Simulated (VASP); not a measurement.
Crystal: GaSb3.

```
Ga Sb
1.0
     4.20000    0.00000    0.00000
    -2.10000    3.63731    0.00000
     0.00000    0.00000    7.20000
Ga Sb
1 3
Direct
  0.33333 0.66667 0.13100
  0.00000 0.00000 0.00000
  0.33333 0.66667 0.50300
  0.66667 0.33333 0.69700
```

```yaml
Program: VASP 6.6.1
Task: relaxation of cell and atoms
Functional: PBE
Potentials_or_basis: VASP PAW PBE potentials, release 64 (Ga_d, Sb)
Cutoff: 500 eV
k_mesh: 5 × 5 × 3
Occupations: gaussian, width 0.2 eV
Spin: no spin polarisation
```

At the start: pressure 8.0 GPa; volume 27.50 Å³/atom.

Problem. Where does the relaxation end?

Solution. Over 6 steps the energy falls by 90.8 meV/atom and the volume is 31.24 Å³/atom (+13.6 %); space group P3m1 (No. 156, to 0.1 Å) before and after.

Step by step:
```tsv
step	energy change (eV)	largest force (eV/Å)	pressure (GPa)	volume (Å³)
1	0.0000	1.1251	8.04	109.99
2	-0.2392	0.5780	-2.95	133.41
3	-0.3488	0.2821	0.08	123.89
4	-0.3547	0.2289	0.02	124.28
5	-0.3610	0.1487	-0.09	125.28
6	-0.3631	0.0684	0.00	124.98
```

Final structure:
```cif
data_structure
_symmetry_space_group_name_H-M 'P 1'
_symmetry_Int_Tables_number 1
_cell_length_a 4.4151
_cell_length_b 4.4151
_cell_length_c 7.4033
_cell_angle_alpha 90.000
_cell_angle_beta 90.000
_cell_angle_gamma 120.000
_cell_volume 124.98
loop_
_atom_site_label
_atom_site_type_symbol
_atom_site_fract_x
_atom_site_fract_y
_atom_site_fract_z
_atom_site_occupancy
Ga1 Ga 0.33333 0.66667 0.12862 1
Sb1 Sb 0.00000 0.00000 0.00761 1
Sb2 Sb 0.33333 0.66667 0.49863 1
Sb3 Sb 0.66667 0.33333 0.69615 1
```

Caveat: the relaxation stopped at a loose force limit of 0.08 eV/Å, so its end isn't a converged minimum.

Run time: the PBE cell relaxation behind this (4 atoms in its input) took 1.9 min on one MPI rank of Intel Xeon (Emerald Rapids). Launch command: `mpirun -np 1 vasp_std > vasp.out`. The host was shared with other jobs.
